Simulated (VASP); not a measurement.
CoGe2Ru: single point with PBE

Crystal: CoGe2Ru.

```
CELL_PARAMETERS angstrom
1.88611 -6.25819 0.00000
1.88611 6.25819 0.00000
0.00000 0.00000 4.98478
ATOMIC_POSITIONS crystal
Co 0.00000 0.00000 0.00000
Co 0.00000 0.00000 0.50000
Ge 0.16545 0.83455 0.75000
Ge 0.83455 0.16545 0.25000
Ge 0.43948 0.56052 0.75000
Ge 0.56052 0.43948 0.25000
Ru 0.19325 0.80675 0.25000
Ru 0.80675 0.19325 0.75000
```

```json
{
  "Program": "VASP 6.6.1",
  "Task": "single point",
  "Functional": "PBE",
  "Potentials or basis": "VASP PAW PBE potentials, release 64 (Co, Ge_d, Ru_pv)",
  "Cutoff": "520 eV",
  "k mesh": "10 × 10 × 8",
  "Occupations": "gaussian, width 0.1 eV",
  "Spin": "no spin polarisation",
  "Dipole correction": "no",
  "Further INCAR settings": "ALGO = Fast; EDIFF = 1e-06; NBANDS = 61"
}
```

```json
{
 "Pressure": "0.0 GPa",
 "Largest force": "0.011 eV/Å",
 "Band gap on the k mesh": "zero (bands 51 and 52 overlap by 1.36 eV)"
}
```

Forces on the atoms (eV/Å):
```
Co   0.000  0.000  0.000
Co   0.000  0.000  0.000
Ge   0.000  0.011  0.000
Ge   0.000 -0.011  0.000
Ge   0.000 -0.002  0.000
Ge   0.000  0.002  0.000
Ru   0.000 -0.004  0.000
Ru   0.000  0.004  0.000
```

Levels at points of the mesh, in eV from the Fermi level:
| k point | band 47 | band 48 | band 49 | band 50 | band 51 | band 52 | band 53 | band 54 | band 55 | band 56 |
| --- | --- | --- | --- | --- | --- | --- | --- | --- | --- | --- |
| (0.00, 0.00, 0.00) | -0.74 | -0.65 | -0.62 | -0.60 | 0.59 | 0.97 | 1.82 | 1.88 | 1.99 | 2.06 |
| (0.50, 0.00, 0.00) | -1.09 | -0.93 | -0.81 | -0.76 | -0.72 | -0.55 | 0.20 | 0.74 | 0.83 | 1.22 |
| (0.50, 0.50, 0.00) | -0.96 | -0.90 | -0.75 | -0.63 | -0.40 | 0.11 | 1.49 | 1.52 | 1.81 | 2.73 |
| (0.00, 0.00, 0.50) | -0.88 | -0.88 | -0.64 | -0.64 | 0.75 | 0.75 | 2.66 | 2.66 | 2.74 | 2.74 |
| (0.50, 0.00, 0.50) | -1.07 | -1.07 | -0.71 | -0.71 | -0.60 | -0.60 | 0.49 | 0.49 | 1.45 | 1.45 |
| (0.50, 0.50, 0.50) | -1.22 | -1.22 | -1.06 | -1.06 | 0.72 | 0.72 | 1.96 | 1.96 | 2.24 | 2.24 |

Wall time 63 min on 1 thread of Oxide Virtual Turin-like Processor (shared host), peak memory 0.94 GiB.

Caveat: the run has no spin polarisation. Spin polarisation is off, so any magnetic state and its effect on volume and gap are missing.
